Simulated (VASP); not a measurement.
# VO2 (P4_2/mnm) in VASP: notebook, part 2 of 2

VASP 6.6.1. Earlier steps stand in the parts before.

## 3. Relaxation of shape and atoms at fixed volume, PBE (9.46 Å³/atom)

This run uses another cell than the first one, of 9.46 Å³/atom.

INCAR

```
SYSTEM = VO2
  PREC = Accurate
  ENCUT = 600
  EDIFF = 1E-7
  ISMEAR = 0
  SIGMA = 0.05
  LREAL = .False.
  LASPH = .True.
  NELM = 120
  ALGO = Normal
  ISIF = 4
  LWAVE = .False.
  LCHARG = .False.
  GGA = PE
  IBRION = 2
  NSW = 60
  EDIFFG = -0.01
  GGA_COMPAT = .False.
  NELMIN = 4
```

KPOINTS

```
regular mesh
0
Gamma
  6 6 10
  0 0 0
```

POSCAR

```
VO2
1.0
    4.5508803182      0.0000000000      0.0000000000
    0.0000000000      4.5508803182      0.0000000000
    0.0000000000      0.0000000000      2.7392104523
V O
2 4
Direct
    0.0000000000      0.0000000000      0.0000000000
    0.5000000000      0.5000000000      0.5000000000
    0.2975626579      0.2975626579      0.0000000000
    0.2024373421      0.7975626579      0.5000000000
    0.7024373421      0.7024373421      0.0000000000
    0.7975626579      0.2024373421      0.5000000000
```

Potentials or basis: VASP PAW PBE potentials, release 64 (V_sv, O).

Run with:

```console
cat potpaw_PBE.64/V_sv/POTCAR potpaw_PBE.64/O/POTCAR > POTCAR
mpirun -np 1 vasp_std > vasp.out
```

OUTCAR:

```text
SYSTEM = VO2
   PREC = Accurate
   ENCUT = 600
   EDIFF = 1E-7
   ISMEAR = 0
   LREAL = .False.
   LASPH = .True.
   NELM = 120
   ISIF = 4
   GGA = PE
   IBRION = 2
   NSW = 60
   EDIFFG = -0.01
   NELMIN = 4

 ion  position               nearest neighbor table
   1  0.000  0.000  0.000-   4 1.89   6 1.89   4 1.89   6 1.89   5 1.92   3 1.92
   2  0.500  0.500  0.500-   3 1.89   5 1.89   3 1.89   5 1.89   4 1.92   6 1.92
   3  0.298  0.298  0.000-   2 1.89   2 1.89   1 1.92
   4  0.202  0.798  0.500-   1 1.89   1 1.89   2 1.92
   5  0.702  0.702  0.000-   2 1.89   2 1.89   1 1.92
   6  0.798  0.202  0.500-   1 1.89   1 1.89   2 1.92

  LATTYP: Found a simple tetragonal cell.
 ALAT       =     4.5508803182
 C/A-ratio  =     0.6019078202

  Lattice vectors:

 A1 = (   4.5508803182,   0.0000000000,   0.0000000000)
 A2 = (   0.0000000000,   4.5508803182,   0.0000000000)
 A3 = (   0.0000000000,   0.0000000000,   2.7392104523)

Analysis of symmetry for initial positions (statically):
=====================================================================
 Subroutine PRICEL returns:
[... 187 lines left out ...]
  Direction    XX          YY          ZZ          XY          YZ          ZX
  --------------------------------------------------------------------------------------
  -------------------------------------------------------------------------------------
  Total        3.9669793      3.9669793      4.3820924      0.0000000      0.0000000      0.0000000
  in kB      112.0351463    112.0351463    123.7587410      0.0000000      0.0000000      0.0000000
  external PRESSURE =     115.9430112 kB  Pullay stress =       0.0000000 kB
[... 107 lines left out ...]
--------------------------------------- Ionic step        4  -------------------------------------------

 number of electron      49.9999983 magnetization

 Free energy of the ion-electron system (eV)
  ---------------------------------------------------
  ext. energy  EPLUGINS =         0.00000000
  ---------------------------------------------------
  free energy    TOTEN  =       -51.70717445 eV

  energy without entropy =      -51.69908839  energy(sigma->0) =      -51.70313142

 E-fermi :   6.9551     XC(G=0): -12.0061

 val. band max:        6.9541233786   @ k =   0.1667   0.1667   0.2000
 cond. band min:       6.9589542649   @ k =   0.0000   0.0000   0.1000
 fundamental gap:      0.0048308862
 Fermi energy:         6.9550882281

 k-point     1 :       0.0000    0.0000    0.0000
  band No.  band energies     occupation
      1     -58.7819      2.00000
      2     -58.7708      2.00000
      3     -32.6801      2.00000
      4     -32.6801      2.00000
      5     -32.5706      2.00000
      6     -32.5496      2.00000
[... 781 lines left out ...]
     29       8.3005      0.00000
     30       8.3005      0.00000

 [... further k-points ...]

------------------------ aborting loop because EDIFF is reached ----------------------------------------

  FORCE on cell =-STRESS in cart. coord.  units (eV):
  Direction    XX          YY          ZZ          XY          YZ          ZX
  --------------------------------------------------------------------------------------
  -------------------------------------------------------------------------------------
  Total        3.9571956      3.9571956      3.9100226     -0.0000000      0.0000000      0.0000000
  in kB      111.7588369    111.7588369    110.4265793     -0.0000000      0.0000000      0.0000000
  external PRESSURE =     111.3147510 kB  Pullay stress =       0.0000000 kB
[... 21 lines left out ...]
  FREE ENERGIE OF THE ION-ELECTRON SYSTEM (eV)
  ---------------------------------------------------
  free  energy   TOTEN  =       -51.7071744522 eV

  energy  without entropy=      -51.6990883888  energy(sigma->0) =      -51.70313142

 reached required accuracy - stopping structural energy minimisation
```

Run time: 4.7 min. Hardware: 1 thread of Intel Xeon 8259CL, shared host; peak memory 0.25 GiB.

What came out:

```
Free energy                  : -51.7072 eV
Energy gained by relaxing    : 0.4 meV/atom
Ionic steps                  : 4
Pressure after relaxing      : 11.1 GPa
Largest force after relaxing : 0.003 eV/Å
Band gap on the k mesh       : zero (bands 25 and 26 overlap by 1.56 eV)
```

Forces on the atoms (eV/Å):
```
V    0.000  0.000  0.000
V    0.000  0.000  0.000
O   -0.002 -0.002  0.000
O    0.002 -0.002  0.000
O    0.002  0.002  0.000
O   -0.002  0.002  0.000
```

Stress tensor (GPa, compression positive):
```
11.18  0.00  0.00
 0.00 11.18  0.00
 0.00  0.00 11.04
```

Step by step:
```csv
step,energy change (eV),largest force (eV/Å),pressure (GPa),volume (Å³)
1,0.0000,0.1522,11.59,56.73
2,-0.0023,0.0104,11.08,56.73
3,-0.0024,0.0081,11.14,56.73
4,-0.0024,0.0032,11.13,56.73
```

Final structure:
```
V O
1.0
     4.54761    0.00000    0.00000
     0.00000    4.54761    0.00000
     0.00000    0.00000    2.74315
V O
2 4
Direct
  0.00000 0.00000 0.00000
  0.50000 0.50000 0.50000
  0.29648 0.29648 0.00000
  0.20352 0.79648 0.50000
  0.70352 0.70352 0.00000
  0.79648 0.20352 0.50000
```

Levels at points of the mesh, in eV from the Fermi level:
| k point | band 21 | band 22 | band 23 | band 24 | band 25 | band 26 | band 27 | band 28 | band 29 | band 30 |
| --- | --- | --- | --- | --- | --- | --- | --- | --- | --- | --- |
| (0.00, 0.00, 0.00) | -2.29 | -2.29 | -2.23 | -1.76 | -0.75 | -0.73 | 0.10 | 0.12 | 0.12 | 2.18 |
| (0.50, 0.00, 0.00) | -3.29 | -3.29 | -2.52 | -2.52 | -0.09 | -0.09 | 0.75 | 0.75 | 1.39 | 1.39 |
| (0.50, 0.50, 0.00) | -3.19 | -3.19 | -2.86 | -2.86 | -0.80 | -0.80 | 0.14 | 0.14 | 1.77 | 1.77 |
| (0.00, 0.00, 0.50) | -4.32 | -4.32 | -3.43 | -3.43 | 0.76 | 0.76 | 1.21 | 1.21 | 1.29 | 1.29 |
| (0.50, 0.00, 0.50) | -4.06 | -4.06 | -2.88 | -2.88 | -0.54 | -0.54 | 1.23 | 1.23 | 1.58 | 1.58 |
| (0.50, 0.50, 0.50) | -3.27 | -3.27 | -2.52 | -2.52 | 0.42 | 0.42 | 0.62 | 0.62 | 1.28 | 1.28 |

Caveat: the run has no spin polarisation; semilocal functionals often make such compounds metallic where correlation or magnetic order opens a gap, which also shifts bond lengths. With open d or f shells a metallic result of PBE can be an artefact of self-interaction; +U or a hybrid may open a gap.

## 4. Relaxation of shape and atoms at fixed volume, PBE (9.65 Å³/atom)

This run uses another cell than the first one, of 9.65 Å³/atom.

INCAR

```
PREC     = Accurate       # precision mode
ENCUT    = 600            # plane-wave cutoff, eV
EDIFF    = 1E-7           # SCF threshold, eV
ISMEAR   = 0              # smearing method
SIGMA    = 0.05           # smearing width, eV
LREAL    = F              # projectors in reciprocal space
LASPH    = T              # aspherical terms in the spheres
NELM     = 120            # most SCF steps
ALGO     = Normal         # electronic algorithm
ISIF     = 4              # what is computed and relaxed
LWAVE    = F              # write WAVECAR
LCHARG   = F              # write CHGCAR
GGA      = PE             # functional
IBRION   = 2              # ionic algorithm
NSW      = 60             # ionic steps
EDIFFG   = -0.01          # ionic threshold
GGA_COMPAT= F            
NELMIN   = 4
```

KPOINTS

```
Automatic mesh
0
Gamma
  6 6 10
```

POSCAR

```
VO2
1.0
    4.5837476845      0.0000000000      0.0000000000
    0.0000000000      4.5837476845      0.0000000000
    0.0000000000      0.0000000000      2.7563201772
V O
2 4
Direct
    0.0000000000      0.0000000000      0.0000000000
    0.5000000000      0.5000000000      0.5000000000
    0.2985480401      0.2985480401      0.0000000000
    0.2014519599      0.7985480401      0.5000000000
    0.7014519599      0.7014519599      0.0000000000
    0.7985480401      0.2014519599      0.5000000000
```

Run with:

```console
cat potpaw_PBE.64/V_sv/POTCAR potpaw_PBE.64/O/POTCAR > POTCAR
mpirun -np 1 vasp_std > vasp.out
```

Wall time 5.5 min (1 thread of Intel Xeon 8259CL, shared host); peak memory 0.26 GiB.

The run converged. Its results:

```
Free energy               : -51.7720 eV
Energy gained by relaxing : 0.5 meV/atom
Ionic steps               : 4
Pressure after relaxing   : 5.5 GPa
Band gap on the k mesh    : zero (bands 25 and 26 overlap by 1.48 eV)
```

Forces on the atoms (eV/Å):
```
V    0.000  0.000  0.000
V    0.000  0.000  0.000
O   -0.002 -0.002  0.000
O    0.002 -0.002  0.000
O    0.002  0.002  0.000
O   -0.002  0.002  0.000
```

Stress tensor (GPa, compression positive):
```
5.58 0.00 0.00
0.00 5.58 0.00
0.00 0.00 5.46
```

Step by step:
```csv
step,energy change (eV),largest force (eV/Å),pressure (GPa),volume (Å³)
1,0.0000,0.1552,6.08,57.91
2,-0.0028,0.0056,5.53,57.91
3,-0.0028,0.0080,5.54,57.91
4,-0.0028,0.0029,5.54,57.91
```

Final structure:
```
V O
1.0
     4.57973    0.00000    0.00000
     0.00000    4.57973    0.00000
     0.00000    0.00000    2.76116
V O
2 4
Direct
  0.00000 0.00000 0.00000
  0.50000 0.50000 0.50000
  0.29734 0.29734 0.00000
  0.20266 0.79734 0.50000
  0.70266 0.70266 0.00000
  0.79734 0.20266 0.50000
```

Levels at points of the mesh, in eV from the Fermi level:
| k point | band 22 | band 23 | band 24 | band 25 | band 26 | band 27 | band 28 | band 29 |
| --- | --- | --- | --- | --- | --- | --- | --- | --- |
| (0.00, 0.00, 0.00) | -2.25 | -2.21 | -1.76 | -0.72 | -0.71 | 0.10 | 0.10 | 0.12 |
| (0.50, 0.00, 0.00) | -3.23 | -2.49 | -2.49 | -0.08 | -0.08 | 0.69 | 0.69 | 1.35 |
| (0.50, 0.50, 0.00) | -3.13 | -2.82 | -2.82 | -0.77 | -0.77 | 0.12 | 0.12 | 1.71 |
| (0.00, 0.00, 0.50) | -4.20 | -3.38 | -3.38 | 0.71 | 0.71 | 1.17 | 1.17 | 1.22 |
| (0.50, 0.00, 0.50) | -3.99 | -2.82 | -2.82 | -0.53 | -0.53 | 1.17 | 1.17 | 1.52 |
| (0.50, 0.50, 0.50) | -3.19 | -2.50 | -2.50 | 0.39 | 0.39 | 0.61 | 0.61 | 1.21 |

Caveat: the run has no spin polarisation; semilocal functionals often make such compounds metallic where correlation or magnetic order opens a gap, which also shifts bond lengths. With open d or f shells a metallic result of PBE can be an artefact of self-interaction; +U or a hybrid may open a gap.

## 5. Summary

```tsv
task	cell	gap on the mesh (eV)	pressure (GPa)
single point	a = 4.681, b = 4.681, c = 2.804 Å, 6 atoms, atomic positions A	none	-7.4
relaxation of shape and atoms at fixed volume	relaxed from a = 4.551, b = 4.551, c = 2.739 Å, 6 atoms, atomic positions B	none	11.1
relaxation of shape and atoms at fixed volume	relaxed from a = 4.584, b = 4.584, c = 2.756 Å, 6 atoms, atomic positions B	none	5.5
```

Alike in all rows: level PBE; potentials or basis VASP PAW PBE potentials, release 64 (V_sv, O); no spin polarisation; k mesh 6 × 6 × 10; cutoff (eV) 600; smearing gaussian 0.05 eV.

Caveats: the run has no spin polarisation; semilocal functionals often make such compounds metallic where correlation or magnetic order opens a gap, which also shifts bond lengths; the cell stands under tension (at least some runs).

Absolute energies hang on the potentials; compare differences alone.
